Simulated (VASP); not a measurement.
Here is a VASP 6.6.1 calculation.

The input INCAR:

```
PREC = Accurate
ENCUT = 520
EDIFF = 1E-6
ISMEAR = 0
SIGMA = 0.1
LREAL = F
LASPH = T
NELM = 80
ALGO = Fast
ISIF = 2
LWAVE = F
LCHARG = F
GGA = PE
NBANDS = 44
```

The input KPOINTS:

```
regular mesh
0
Gamma
  9 9 8
```

File POSCAR:

```
CoSn
1.0
    5.3490557641      0.0000000000      0.0000000000
   -2.6745278820      4.6324181779      0.0000000000
    0.0000000000      0.0000000000      4.2721302319
Co Sn
3 3
Direct
    0.0000000000      0.5000000000      0.0000000000
    0.5000000000      0.5000000000      0.0000000000
    0.5000000000      0.0000000000      0.0000000000
    0.6666666667      0.3333333333      0.5000000000
    0.3333333333      0.6666666667      0.5000000000
    0.0000000000      0.0000000000      0.0000000000
```

Potentials or basis: VASP PAW PBE potentials, release 64 (Co, Sn_d).

Run with:

```sh
$ cat potpaw_PBE.64/Co/POTCAR potpaw_PBE.64/Sn_d/POTCAR > POTCAR
$ mpirun -np 1 vasp_std > vasp.out
```

Question: Predict the band gap on the k mesh.

Answer: Zero (an odd number of electrons rules out a gap without spin polarisation).

Question: What does it give for the pressure?

Answer: -3.6 GPa.

Caveat: the cell stands under tension; spin-orbit coupling is left out, which moves the levels of the heavy elements; the run has no spin polarisation. Spin polarisation is off, so any magnetic state and its effect on volume and gap are missing.

Time and hardware: the PBE single point behind this (6 atoms in its input) took 2.7 min of wall time on one MPI rank of Intel Xeon 6975P-C (Granite Rapids). The host was shared with other jobs.
